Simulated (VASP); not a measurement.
# Sn2Te3Se: single point with PBE

Crystal: Sn2Te3Se.

```
CELL_PARAMETERS angstrom
3.13974 1.81273 6.46015
-3.13974 1.81273 6.46015
0.00000 -3.62546 6.46015
ATOMIC_POSITIONS crystal
Sn 0.70473 0.70473 0.70473
Sn 0.29527 0.29527 0.29527
Te 0.00000 0.00000 0.00000
Te 0.81974 0.81974 0.81974
Te 0.18026 0.18026 0.18026
Se 0.50000 0.50000 0.50000
```

The cell was generated, and may not be a known phase.

| Item | Value |
| --- | --- |
| Program | VASP 6.6.1 |
| Task | single point |
| Functional | PBE |
| Potentials or basis | VASP PAW PBE potentials, release 64 (Sn_d, Te, Se) |
| Cutoff | 520 eV |
| k mesh | 3 × 3 × 3 |
| Occupations | gaussian, width 0.1 eV |
| Spin | no spin polarisation |
| Dipole correction | no |
| Further INCAR settings | ALGO = Normal; EDIFF = 1e-07; NBANDS = 35 |

```json
{
  "Pressure": "7.8 GPa",
  "Largest force": "10.434 eV/Å",
  "Band gap on the k mesh": "zero (bands 26 and 27 overlap by 0.53 eV)"
}
```

Forces in eV/Å, atoms in the order of the input:
```
Sn    0.000   0.000 -10.434
Sn    0.000   0.000  10.434
Te    0.000   0.000   0.000
Te    0.000   0.000  10.398
Te    0.000   0.000 -10.398
Se    0.000   0.000   0.000
```

Stress tensor (GPa, compression positive):
```
-3.49  0.00  0.00
 0.00 -3.49  0.00
 0.00  0.00 30.30
```

Levels at points of the mesh, in eV from the Fermi level:
| k point | band 24 | band 25 | band 26 | band 27 | band 28 | band 29 |
| --- | --- | --- | --- | --- | --- | --- |
| (0.00, 0.00, 0.00) | -1.53 | -0.32 | 0.51 | 0.51 | 0.80 | 0.80 |

It took 3.3 min on 1 thread of Intel Xeon 8259CL (shared host), peak memory 0.4 GiB.

Caveat: the k points lie up to 0.40 Å⁻¹ apart, too coarse for converged energies and pressures of a metal; semilocal functionals underestimate gaps, and a narrow one can read as zero; spin-orbit coupling is left out, which moves the levels of the heavy elements; forces of over 1 eV/Å act on the atoms, so gaps and moduli don't describe the material at rest.
